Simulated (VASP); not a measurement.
Wanted: the native input for a VASP 6.6.1 run.

| Property | Result |
| --- | --- |
| Task | single point |
| Functional | PBE |
| Potentials or basis | VASP PAW PBE potentials, release 64 (Sn_d, Se) |
| Cutoff | 520 eV |
| k mesh | 10 × 10 × 1 |
| Occupations | gaussian, width 0.02 eV |
| Spin | no spin polarisation |
| Dipole correction | yes |
| Further INCAR settings | ALGO = Normal; EDIFF = 1e-07; NBANDS = 17 |

The structure of SnSe lies in POSCAR:

```
SnSe
1.0
    4.1113356052      0.0000000000      0.0000000000
    0.0000000000      4.1113356052      0.0000000000
    0.0000000000      0.0000000000     23.8000000000
Sn Se
1 1
Direct
    0.5000000000      0.5000000000      0.2941176471
    0.0000000000      0.0000000000      0.2941176471
```

The cell was generated, and may not be a known phase.

One way to write it, as run:

INCAR

```
SYSTEM = SnSe
PREC     = Accurate       ! precision mode
ENCUT    = 520            ! plane-wave cutoff, eV
EDIFF    = 1E-7           ! SCF threshold, eV
ISMEAR   = 0              ! smearing method
SIGMA    = 0.02           ! smearing width, eV
LREAL    = .False.        ! projectors in reciprocal space
LASPH    = .True.         ! aspherical terms in the spheres
NELM     = 80             ! most SCF steps
ALGO     = Normal         ! electronic algorithm
ISIF     = 2              ! what is computed and relaxed
LWAVE    = .False.        ! write WAVECAR
LCHARG   = .False.        ! write CHGCAR
LDIPOL   = .True.       
IDIPOL   = 3            
DIPOL    = 0.5 0.5 0.294
GGA      = PE             ! functional
NBANDS   = 17             ! bands
```

KPOINTS

```
Automatic mesh
0
Gamma
  10 10 1
  0 0 0
```

Potentials or basis: VASP PAW PBE potentials, release 64 (Sn_d, Se).

Launch:

```sh
$ cat potpaw_PBE.64/Sn_d/POTCAR potpaw_PBE.64/Se/POTCAR > POTCAR
$ mpirun -np 1 vasp_std > vasp.out
```

Results of the run:

```yaml
Band_gap_on_the_k_mesh: 0.07 eV (least direct gap 0.47 eV)
```

Caveat: semilocal functionals underestimate gaps, and a narrow one can read as zero; spin-orbit coupling is left out, which moves the levels of the heavy elements.

Run time: 5.1 min on 1 thread of Intel Xeon 8259CL, with other jobs on the host, peak memory 0.5 GiB.
